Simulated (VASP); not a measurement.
Runs of VASP 6.6.1 on GaAs. The structure is that of space group F-43m (No. 216), or close to it. The cells are those of the table. 

```csv
cell,smearing,gap on the mesh (eV),pressure (GPa)
"a = 3.983 Å, angles 60.6°, 2 atoms",gaussian 0.02 eV,0.92,(a)
"a = 3.982 Å, angles 60.5°, 2 atoms",gaussian 0.02 eV,0.93,0.6
"a = 3.983 Å, angles 60.5°, 2 atoms",gaussian 0.02 eV,0.93,0.6
"a = 3.983 Å, angles 60.5°, 2 atoms",gaussian 0.01 eV,0.93,0.6
```

Alike in all rows: task single point; level r2SCAN; potentials or basis VASP PAW PBE potentials, release 64 (Ga_d, As); no spin polarisation; k mesh 9 × 9 × 9; cutoff (eV) 550.

Estimate the missing entries.

(a) 0.5.

Caveats: the PAW data sets were made with another functional, which shifts forces and pressure a little; an odd mesh through Γ misses points on the zone boundary, where band edges can lie.

A k mesh can miss the band edges, and the runs leave out spin-orbit coupling on As, Ga.

Timing: 4 timed runs behind this (r2SCAN single point; inputs of 2 atoms) took 1.7 to 2.2 min of wall time each, on one MPI rank of Intel Xeon 6975P-C (Granite Rapids). Launch command: `mpirun -np 1 vasp_std > vasp.out`. The hosts were shared, so the times are rough.
